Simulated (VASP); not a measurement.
# Si3B (Pm-3n) in VASP: a series of runs

Si3B is run at these levels: PBE; tasks: relaxation of cell and atoms, single point.

Everything below comes from runs of VASP 6.6.1. Logs are shortened: lines on timing, memory, paths and dates and some standing lists are left out, and cuts for length are marked.

### 1 The cell of the first run

Symmetry: Pm-3n, No. 223, cubic system. The conventional cell has a = 4.494 Å, b = 4.494 Å, c = 4.494 Å, α = 90.00°, β = 90.00°, γ = 90.00°. Within 3.0 Å of Si (site symmetry -4m2) lie 10 Si at 2.25 to 2.75 Å and 4 B at 2.51 Å. Within 3.3 Å of B (site symmetry m-3) lie 12 Si at 2.51 Å.

The cell was generated, and may not be a known phase.

### 2 Relaxation of cell and atoms, PBE

File INCAR:

```
SYSTEM = Si3B
PREC     = Accurate       ! precision mode
ENCUT    = 500            ! plane-wave cutoff, eV
EDIFF    = 1E-7           ! SCF threshold, eV
ISMEAR   = 0              ! smearing method
SIGMA    = 0.1            ! smearing width, eV
LREAL    = .FALSE.        ! projectors in reciprocal space
LASPH    = .TRUE.         ! aspherical terms in the spheres
NELM     = 120            ! most SCF steps
ALGO     = Normal         ! electronic algorithm
ISIF     = 3              ! what is computed and relaxed
LWAVE    = .FALSE.        ! write WAVECAR
LCHARG   = .FALSE.        ! write CHGCAR
GGA      = PE             ! functional
IBRION   = 2              ! ionic algorithm
NSW      = 90             ! ionic steps
EDIFFG   = -0.04          ! ionic threshold
GGA_COMPAT= .FALSE.      
NELMIN   = 4
```

File KPOINTS:

```
Automatic mesh
0
G
  4 4 4
  0 0 0
```

File POSCAR:

```
Si3B
1.0
    4.4941475600      0.0000000000      0.0000000000
    0.0000000000      4.4941475600      0.0000000000
    0.0000000000      0.0000000000      4.4941475600
Si B
6 2
Direct
    0.2500000000      0.0000000000      0.5000000000
    0.5000000000      0.7500000000      0.0000000000
    0.7500000000      0.0000000000      0.5000000000
    0.5000000000      0.2500000000      0.0000000000
    0.0000000000      0.5000000000      0.7500000000
    0.0000000000      0.5000000000      0.2500000000
    0.0000000000      0.0000000000      0.0000000000
    0.5000000000      0.5000000000      0.5000000000
```

Potentials or basis: VASP PAW PBE potentials, release 64 (Si, B).

Command:

```
cat potpaw_PBE.64/Si/POTCAR potpaw_PBE.64/B/POTCAR > POTCAR
mpirun -np 1 vasp_std > vasp.out
```

OUTCAR:

```text
SYSTEM = Si3B
   PREC = Accurate
   ENCUT = 500
   EDIFF = 1E-7
   ISMEAR = 0
   LREAL = .FALSE.
   LASPH = .TRUE.
   NELM = 120
   ISIF = 3
   GGA = PE
   IBRION = 2
   NSW = 90
   EDIFFG = -0.04
   NELMIN = 4

 ion  position               nearest neighbor table
   1  0.250  0.000  0.500-   3 2.25   3 2.25   8 2.51   7 2.51   8 2.51   7 2.51   4 2.75   2 2.75
                             4 2.75   5 2.75   5 2.75   6 2.75   6 2.75   2 2.75
   2  0.500  0.750  0.000-   4 2.25   4 2.25   8 2.51   8 2.51   7 2.51   7 2.51   1 2.75   1 2.75
                             3 2.75   5 2.75   6 2.75   5 2.75   6 2.75   3 2.75
   3  0.750  0.000  0.500-   1 2.25   1 2.25   8 2.51   7 2.51   8 2.51   7 2.51   4 2.75   2 2.75
                             4 2.75   5 2.75   5 2.75   6 2.75   6 2.75   2 2.75
   4  0.500  0.250  0.000-   2 2.25   2 2.25   8 2.51   8 2.51   7 2.51   7 2.51   3 2.75   1 2.75
                             3 2.75   5 2.75   6 2.75   5 2.75   6 2.75   1 2.75
   5  0.000  0.500  0.750-   6 2.25   6 2.25   8 2.51   7 2.51   7 2.51   8 2.51   3 2.75   4 2.75
                             1 2.75   3 2.75   1 2.75   2 2.75   4 2.75   2 2.75
   6  0.000  0.500  0.250-   5 2.25   5 2.25   8 2.51   7 2.51   7 2.51   8 2.51   3 2.75   4 2.75
                             1 2.75   3 2.75   1 2.75   2 2.75   4 2.75   2 2.75
   7  0.000  0.000  0.000-   1 2.51   2 2.51   3 2.51   4 2.51   5 2.51   6 2.51   1 2.51   3 2.51
                             5 2.51   6 2.51   2 2.51   4 2.51
   8  0.500  0.500  0.500-   1 2.51   2 2.51   3 2.51   4 2.51   5 2.51   6 2.51   2 2.51   4 2.51
                             1 2.51   3 2.51   5 2.51   6 2.51

  LATTYP: Found a simple cubic cell.
 ALAT       =     4.4941475600

  Lattice vectors:

 A1 = (   4.4941475600,   0.0000000000,   0.0000000000)
 A2 = (   0.0000000000,   4.4941475600,   0.0000000000)
 A3 = (   0.0000000000,   0.0000000000,   4.4941475600)

Analysis of symmetry for initial positions (statically):
=====================================================================
 Subroutine PRICEL returns:
 Original cell was already a primitive cell.

 Routine SETGRP: Setting up the symmetry group for a
 simple cubic supercell.

 Subroutine GETGRP returns: Found 48 space group operations
 (whereof 24 operations were pure point group operations)
 out of a pool of 48 trial point group operations.

The static configuration has the point symmetry T_h .
 The point group associated with its full space group is O_h .

Analysis of symmetry for dynamics (positions and initial velocities):
=====================================================================
 Subroutine PRICEL returns:
 Original cell was already a primitive cell.

 Routine SETGRP: Setting up the symmetry group for a
 simple cubic supercell.

 Subroutine GETGRP returns: Found 48 space group operations
 (whereof 24 operations were pure point group operations)
 out of a pool of 48 trial point group operations.

The dynamic configuration has the point symmetry T_h .
 The point group associated with its full space group is O_h .

 Subroutine INISYM returns: Found 48 space group operations
 (whereof 24 operations are pure point group operations),
 and found     1 'primitive' translations

----------------------------------------------------------------------------------------

                                     Primitive cell

  volume of cell :      90.7699

  direct lattice vectors                    reciprocal lattice vectors
     4.494147560  0.000000000  0.000000000     0.222511608  0.000000000  0.000000000
     0.000000000  4.494147560  0.000000000     0.000000000  0.222511608  0.000000000
     0.000000000  0.000000000  4.494147560     0.000000000  0.000000000  0.222511608

  length of vectors
     4.494147560  4.494147560  4.494147560     0.222511608  0.222511608  0.222511608

  position of ions in fractional coordinates (direct lattice)
     0.250000000  0.000000000  0.500000000
     0.500000000  0.750000000  0.000000000
     0.750000000  0.000000000  0.500000000
     0.500000000  0.250000000  0.000000000
     0.000000000  0.500000000  0.750000000
     0.000000000  0.500000000  0.250000000
     0.000000000  0.000000000  0.000000000
     0.500000000  0.500000000  0.500000000

  ion indices of the primitive-cell ions
   primitive index   ion index
                 1           1
                 2           2
                 3           3
                 4           4
                 5           5
                 6           6
                 7           7
                 8           8

----------------------------------------------------------------------------------------

 KPOINTS: Automatic mesh

Automatic generation of k-mesh.
 Grid dimensions read from file:
 generate k-points for:    4    4    4

 Generating k-lattice:

  Cartesian coordinates                     Fractional coordinates (reciprocal lattice)
     0.055627902  0.000000000  0.000000000     0.250000000  0.000000000  0.000000000
     0.000000000  0.055627902  0.000000000     0.000000000  0.250000000  0.000000000
     0.000000000  0.000000000  0.055627902     0.000000000  0.000000000  0.250000000

  Length of vectors
     0.055627902  0.055627902  0.055627902

  Shift w.r.t. Gamma in fractional coordinates (k-lattice)
     0.000000000  0.000000000  0.000000000

 Subroutine IBZKPT returns following result:
 ===========================================

 Found     10 irreducible k-points:

 Following reciprocal coordinates:
            Coordinates               Weight
  0.000000  0.000000  0.000000      1.000000
  0.250000  0.000000  0.000000      6.000000
  0.500000  0.000000  0.000000      3.000000
  0.250000  0.250000  0.000000     12.000000
  0.500000  0.250000  0.000000     12.000000
  0.500000  0.500000  0.000000      3.000000
  0.250000  0.250000  0.250000      8.000000
  0.500000  0.250000  0.250000     12.000000
  0.500000  0.500000  0.250000      6.000000
  0.500000  0.500000  0.500000      1.000000
   k-points           NKPTS =     10   k-points in BZ     NKDIM =     10   number of bands    NBANDS=     20
   number of dos      NEDOS =    301   number of ions     NIONS =      8
   total plane-waves  NPLWV =  46656
   dimension x,y,z NGX =    36 NGY =   36 NGZ =   36
   dimension x,y,z NGXF=    72 NGYF=   72 NGZF=   72
   ions per type =               6   2
   NGX,Y,Z   is equivalent  to a cutoff of  13.32, 13.32, 13.32 a.u.
   NGXF,Y,Z  is equivalent  to a cutoff of  26.63, 26.63, 26.63 a.u.
 SYSTEM =  Si3B
   PREC   = accura    normal or accurate (medium, high low for compatibility)
   ISTART =      0    job   : 0-new  1-cont  2-samecut
   ICHARG =      2    charge: 1-file 2-atom 10-const
   ISPIN  =      1    spin polarized calculation?
   LNONCOLLINEAR =      F non collinear calculations
   LSORBIT =      F    spin-orbit coupling
   LASPH  =      T    aspherical Exc in radial PAW
   ENCUT  =  500.0 eV  36.75 Ry    6.06 a.u.   8.19  8.19  8.19*2*pi/ulx,y,z
   NELM   =    120;   NELMIN=  4; NELMDL= -5     # of ELM steps
   EDIFF  = 0.1E-06   stopping-criterion for ELM
   LREAL  =      F    real-space projection
   EDIFFG = -.4E-01   stopping-criterion for IOM
   NSW    =     90    number of steps for IOM
   IBRION =      2    ionic relax: 0-MD 1-quasi-New 2-CG
   NFREE  =      1    steps in history (QN), initial steepest desc. (CG)
   ISIF   =      3    stress and relaxation
   ISYM   =      2    0-nonsym 1-usesym 2-fastsym
   POTIM  = 0.5000    time-step for ionic-motion
   TEBEG  =    0.0;   TEEND  =   0.0 temperature during run
   PSTRESS=    0.0 pullay stress
   NELECT =      30.0000    total number of electrons
   NUPDOWN=      -1.0000    fix difference up-down
   EMIN   =  10.00;   EMAX   =-10.00  energy-range for DOS
   EFERMI =   0.00;   METHOD = LEGACY
   ISMEAR =     0;   SIGMA  =   0.10  broadening in eV -4-tet -1-fermi 0-gaus
   EFERMI_NEDOS =   21; number of points for ismear=-14 and -15
   IALGO  =     38    algorithm
   IMIX   =      4    mixing-type and parameters
     AMIX     =   0.40;   BMIX     =  1.00
     AMIX_MAG =   1.60;   BMIX_MAG =  1.00
  volume/ion in A,a.u.               =      11.35        76.57
  Fermi-wavevector in a.u.,A,eV,Ry     =   1.131882  2.138947 17.431205  1.281157
  Thomas-Fermi vector in A             =   2.268582
   LORBIT       =      0    0 simple, 1 ext, 2 COOP (PROOUT), +10 PAW based schemes
   GGA     = PE    functional components
   LHFCALC =     F    Hartree Fock is set to
   AEXX    =    0.0000 exact exchange contribution
   IVDW    =     0    specifies the selected vdW correction
   LEPSILON=     F    determine dielectric tensor
   LRPA    =     F    only Hartree local field effects (RPA)
 conjugate gradient relaxation of ions
 non-spin polarized calculation
 Gauss-broadening in eV      SIGMA  =   0.10
  energy-cutoff  :      500.00
  volume of cell :       90.77
 maximum number of plane-waves:      2325
 NGX is ok and might be reduce to    36

--------------------------------------- Ionic step        1  -------------------------------------------

 number of electron      30.0000001 magnetization

 Free energy of the ion-electron system (eV)
  ---------------------------------------------------
  ext. energy  EPLUGINS =         0.00000000
  ---------------------------------------------------
  free energy    TOTEN  =       -36.92468685 eV

  energy without entropy =      -36.90515222  energy(sigma->0) =      -36.91491954

 E-fermi :  11.2319     XC(G=0): -11.7910

 val. band max:       11.2236541735   @ k =   0.2500   0.2500   0.2500
 cond. band min:      11.4558647185   @ k =   0.2500   0.0000   0.0000
 fundamental gap:      0.2322105450
 Fermi energy:        11.2319234347

 k-point     1 :       0.0000    0.0000    0.0000
  band No.  band energies     occupation
      1      -4.5779      2.00000
      2       1.7256      2.00000
      3       1.7256      2.00000
      4       2.5354      2.00000
      5       2.6704      2.00000
      6       2.6704      2.00000
[... 12 lines left out ...]
     19      10.1844      2.00000
     20      13.2166      0.00000
[... 269 lines left out ...]
 POSITION                                       TOTAL-FORCE (eV/Angst)
 -----------------------------------------------------------------------------------
      1.17109      4.68437      2.34218         0.000000     -0.000000     -0.000000
      2.34218      3.51328     -0.00000        -0.000000      0.000000     -0.000000
      3.51328      4.68437      2.34218        -0.000000     -0.000000      0.000000
      2.34218      1.17109      4.68437         0.000000     -0.000000      0.000000
      0.00000      2.34218      3.51328         0.000000      0.000000      0.000000
      4.68437      2.34218      1.17109         0.000000      0.000000     -0.000000
      0.00000      0.00000      0.00000         0.000000      0.000000      0.000000
      2.34218      2.34218      2.34218         0.000000      0.000000      0.000000
 -----------------------------------------------------------------------------------
    total drift:                               -0.000000      0.000000     -0.000000

  FREE ENERGIE OF THE ION-ELECTRON SYSTEM (eV)
  ---------------------------------------------------
  free  energy   TOTEN  =       -37.2773108546 eV

  energy  without entropy=      -37.2477972834  energy(sigma->0) =      -37.26255407

--------------------------------------- Ionic step        3  -------------------------------------------

 number of electron      29.9999998 magnetization

 Free energy of the ion-electron system (eV)
  ---------------------------------------------------
  ext. energy  EPLUGINS =         0.00000000
  ---------------------------------------------------
  free energy    TOTEN  =       -37.28676669 eV

  energy without entropy =      -37.25717276  energy(sigma->0) =      -37.27196972

 E-fermi :   9.7879     XC(G=0): -11.3566

 val. band max:        9.7625420499   @ k =   0.5000   0.2500   0.2500
 cond. band min:       9.8000819764   @ k =   0.2500   0.0000   0.0000
 fundamental gap:      0.0375399265
 Fermi energy:         9.7879138320

 k-point     1 :       0.0000    0.0000    0.0000
  band No.  band energies     occupation
      1      -4.9687      2.00000
      2       0.7661      2.00000
      3       0.7661      2.00000
      4       1.6964      2.00000
      5       1.9454      2.00000
      6       1.9454      2.00000
[... 12 lines left out ...]
     19       9.0178      2.00000
     20      11.2876      0.00000
[... 227 lines left out ...]
 POSITION                                       TOTAL-FORCE (eV/Angst)
 -----------------------------------------------------------------------------------
      1.16407     -0.00000      2.32814        -0.000000      0.000000     -0.000000
      2.32814      3.49221     -0.00000        -0.000000     -0.000000     -0.000000
      3.49221     -0.00000      2.32814         0.000000     -0.000000      0.000000
      2.32814      1.16407     -0.00000         0.000000      0.000000      0.000000
      0.00000      2.32814      3.49221         0.000000     -0.000000     -0.000000
      0.00000      2.32814      1.16407        -0.000000     -0.000000      0.000000
      0.00000      0.00000      0.00000        -0.000000     -0.000000     -0.000000
      2.32814      2.32814      2.32814        -0.000000     -0.000000     -0.000000
 -----------------------------------------------------------------------------------
    total drift:                               -0.000000     -0.000000     -0.000000

  FREE ENERGIE OF THE ION-ELECTRON SYSTEM (eV)
  ---------------------------------------------------
  free  energy   TOTEN  =       -37.2867666885 eV

  energy  without entropy=      -37.2571727588  energy(sigma->0) =      -37.27196972

 reached required accuracy - stopping structural energy minimisation
```

It took 26 s on 1 thread of Intel Xeon 8481C, shared host; peak memory 0.2 GiB.

What came out:

- Free energy: -37.2868 eV
- Relaxed volume: 12.62 Å³/atom
- Relaxed cell: a = 4.656 Å, b = 4.656 Å, c = 4.656 Å, α = 90.00°, β = 90.00°, γ = 90.00°
- Space group after relaxing (to 0.1 Å): Pm-3n (No. 223)
- Energy gained by relaxing: 45.3 meV/atom
- Ionic steps: 3
- Pressure after relaxing: 0.0 GPa
- Band gap on the k mesh: zero (bands 15 and 16 overlap by 3.69 eV)

The path:
| step | energy change (eV) | largest force (eV/Å) | pressure (GPa) | volume (Å³) |
| --- | --- | --- | --- | --- |
| 1 | 0.0000 | 0.0000 | 12.39 | 90.77 |
| 2 | -0.3526 | 0.0000 | -1.59 | 102.79 |
| 3 | -0.3621 | 0.0000 | -0.03 | 100.95 |

Final structure:
```
Si B
1.0
     4.65629    0.00000    0.00000
     0.00000    4.65629    0.00000
     0.00000    0.00000    4.65629
Si B
6 2
Direct
  0.25000 0.00000 0.50000
  0.50000 0.75000 0.00000
  0.75000 0.00000 0.50000
  0.50000 0.25000 0.00000
  0.00000 0.50000 0.75000
  0.00000 0.50000 0.25000
  0.00000 0.00000 0.00000
  0.50000 0.50000 0.50000
```

### 3 Single point, PBE

File INCAR:

```
SYSTEM = Si3B
ALGO = Normal ; EDIFF = 1E-6
ENCUT = 500 ; GGA = PE
GGA_COMPAT = .FALSE. ; ISIF = 2
ISMEAR = 0 ; LASPH = .TRUE.
LCHARG = .TRUE. ; LELF = .TRUE.
LREAL = .FALSE. ; LVHAR = .TRUE.
LWAVE = .FALSE. ; NBANDS = 25
NELM = 120 ; PREC = Accurate
SIGMA = 0.1
```

File KPOINTS:

```
k-points
0
G
  4 4 4
  0 0 0
```

POSCAR is that of step 2.

Potentials or basis: VASP PAW PBE potentials, release 64 (Si, B).

Command:

```
cat potpaw_PBE.64/Si/POTCAR potpaw_PBE.64/B/POTCAR > POTCAR
mpirun -np 1 vasp_std > vasp.out
```

Wall time 18 s (1 thread of Intel Xeon 8481C, shared host); peak memory 0.2 GiB.

Results (log left out):

```yaml
Free_energy: -36.9247 eV
Pressure: 12.4 GPa
Band_gap_on_the_k_mesh: zero (bands 15 and 16 overlap by 3.64 eV)
```

Levels at points of the mesh, in eV from the Fermi level:
| k point | band 11 | band 12 | band 13 | band 14 | band 15 | band 16 | band 17 | band 18 | band 19 | band 20 |
| --- | --- | --- | --- | --- | --- | --- | --- | --- | --- | --- |
| (0.00, 0.00, 0.00) | -2.96 | -2.96 | -1.75 | -1.45 | -1.45 | -1.45 | -1.05 | -1.05 | -1.05 | 1.98 |
| (0.50, 0.00, 0.00) | -1.77 | -1.77 | -0.90 | -0.90 | -0.27 | -0.27 | -0.04 | -0.04 | 0.64 | 0.64 |
| (0.50, 0.50, 0.00) | -5.06 | -4.24 | 0.34 | 0.35 | 0.94 | 1.17 | 1.29 | 1.29 | 1.68 | 1.68 |
| (0.50, 0.50, 0.50) | 1.65 | 1.65 | 1.65 | 1.65 | 2.19 | 2.19 | 2.19 | 2.19 | 2.19 | 2.19 |

Caveat: the cell stands under pressure.

(Continued in part 2 of 2.)

The gap in the log of VASP goes by the Fermi energy; the results here count the filled bands.